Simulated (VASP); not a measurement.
Write the native input for VASP 6.6.1 that does the following.

```yaml
Task: electric field gradients
Functional: LDA
Potentials_or_basis: VASP PAW LDA potentials, release 64 (Ag)
Cutoff: 400 eV
k_mesh: 15 × 15 × 15
Occupations: fermi-dirac, width 0.05 eV
Spin: no spin polarisation
Dipole_correction: no
Further_INCAR_settings: ALGO = Normal; EDIFF = 1e-08; NBANDS = 12
```

The structure of Ag lies in POSCAR:

```
Ag
1.0
    0.0000000000      1.9818070000      2.0431000000
    1.9818070000      0.0000000000      2.0431000000
    1.9818070000      1.9818070000      0.0000000000
Ag
1
Direct
    0.0000000000      0.0000000000      0.0000000000
```

This cell differs from its parent crystal: equal xx and yy strain of -3 %.

One way to write it, as run:

INCAR

```
SYSTEM = Ag
PREC = Accurate ; ENCUT = 400
EDIFF = 1E-8 ; ISMEAR = -1
SIGMA = 0.05 ; LREAL = .FALSE.
LASPH = .TRUE. ; NELM = 120
ALGO = Normal ; ISIF = 2
LWAVE = .FALSE. ; LCHARG = .FALSE.
GGA = CA ; LEFG = .TRUE.
NBANDS = 12 ; GGA_COMPAT = .FALSE.
```

KPOINTS

```
Automatic mesh
0
G
  15 15 15
  0 0 0
```

Potentials or basis: VASP PAW LDA potentials, release 64 (Ag).

The run is started by

```bash
$ cat potpaw_LDA.64/Ag/POTCAR > POTCAR
$ mpirun -np 1 vasp_std > vasp.out
```

Results of the run:

The pressure is -0.6 GPa. The band gap on the k mesh is zero (an odd number of electrons rules out a gap without spin polarisation) and the largest electric field gradient by atom is Ag +1.7 V/Å².

Caveat: the cell differs from its parent crystal (equal xx and yy strain of -3 %); without QUAD_EFG the Cq values of the log hold for a quadrupole moment of 1 mb, not for the nuclei.

It took 26 s on 1 thread of Intel(R) Xeon(R) Processor (Emerald Rapids), on a shared host, peak memory 0.15 GiB.
